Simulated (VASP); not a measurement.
Input of a VASP 6.6.1 run:

The input INCAR:

```
SYSTEM = Hf2CO2
  ALGO = Normal
  DIPOL = 0.5 0.5 0.282
  EDIFF = 1E-6
  ENCUT = 520
  GGA = PE
  GGA_COMPAT = .FALSE.
  IDIPOL = 3
  ISIF = 2
  ISMEAR = 0
  IVDW = 12
  LASPH = .TRUE.
  LCHARG = .FALSE.
  LDIPOL = .TRUE.
  LREAL = .FALSE.
  LWAVE = .FALSE.
  NBANDS = 26
  NELM = 120
  NELMDL = -8
  PREC = Accurate
  SIGMA = 0.03
```

File KPOINTS:

```
k-points
0
G
  12 12 1
  0 0 0
```

The input POSCAR:

```
Hf2CO2
1.0
    3.2601090887      0.0000000000      0.0000000000
   -1.6300545443      2.8233372899      0.0000000000
    0.0000000000      0.0000000000     32.9599999985
O Hf C
2 2 1
Direct
    0.6666666667      0.3333333333      0.2116171259
    0.3333333333      0.6666666667      0.3520964664
    0.3333333333      0.6666666667      0.2401011398
    0.6666666667      0.3333333333      0.3236124525
    0.0000000000      0.0000000000      0.2818567961
```

Potentials or basis: VASP PAW PBE potentials, release 64 (O, Hf_pv, C).

Launch:

```sh
$ cat potpaw_PBE.64/O/POTCAR potpaw_PBE.64/Hf_pv/POTCAR potpaw_PBE.64/C/POTCAR > POTCAR
$ mpirun -np 1 vasp_std > vasp.out
```

Q: Predict the band gap on the k mesh.

A: 1.00 eV (least direct gap 2.13 eV).

Q: What does it give for the largest force?

A: 0.174 eV/Å.

Forces in eV/Å, atoms in the order of the input:
```
O    0.000  0.000  0.174
O    0.000  0.000 -0.174
Hf   0.000  0.000 -0.085
Hf   0.000  0.000  0.085
C    0.000  0.000  0.000
```

Caveat: spin-orbit coupling is left out, which moves the levels of the heavy elements.

The PBE+D3(BJ) single point behind this (5 atoms in its input) needed 9.2 min on one MPI rank of Intel Xeon 8481C. The host was shared, so the time is rough.
